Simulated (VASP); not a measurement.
Wanted: the native input for a VASP 6.6.1 run.

* Task: single point
* Functional: PBE
* Potentials or basis: VASP PAW PBE potentials, release 64 (H)
* Cutoff: 520 eV
* k mesh: 1 × 1 × 1
* Occupations: gaussian, width 0.01 eV
* Spin: no spin polarisation
* Dipole correction: no
* Further INCAR settings: ALGO = Normal; EDIFF = 1e-06; NBANDS = 8

The structure of H2 lies in POSCAR:

```
H
1.0
   10.0000000000      0.0000000000      0.0000000000
    0.0000000000     10.3000000000      0.0000000000
    0.0000000000      0.0000000000     10.6000000000
H
2
Direct
    0.5000000000      0.4854368932      0.4363091132
    0.5000000000      0.4854368932      0.5070871132
```

These files were run (other wordings do the same):

INCAR

```
SYSTEM = H
PREC = Accurate
ENCUT = 520
EDIFF = 1E-6
ISMEAR = 0
SIGMA = 0.01
LREAL = .False.
LASPH = .True.
NELM = 80
ALGO = Normal
ISIF = 2
LWAVE = .False.
LCHARG = .False.
GGA = PE
NBANDS = 8
```

KPOINTS

```
regular mesh
0
Gamma
  1 1 1
  0 0 0
```

Potentials or basis: VASP PAW PBE potentials, release 64 (H).

Command:

```sh
$ cat potpaw_PBE.64/H/POTCAR > POTCAR
$ mpirun -np 1 vasp_gam > vasp.out
```

Results of the run:

```json
{
 "Largest force": "0.011 eV/Å",
 "Gap between the frontier levels": "10.15 eV"
}
```

Run time: 44 s on 1 thread of Intel Xeon 6975P-C (shared host), peak memory 0.8 GiB.
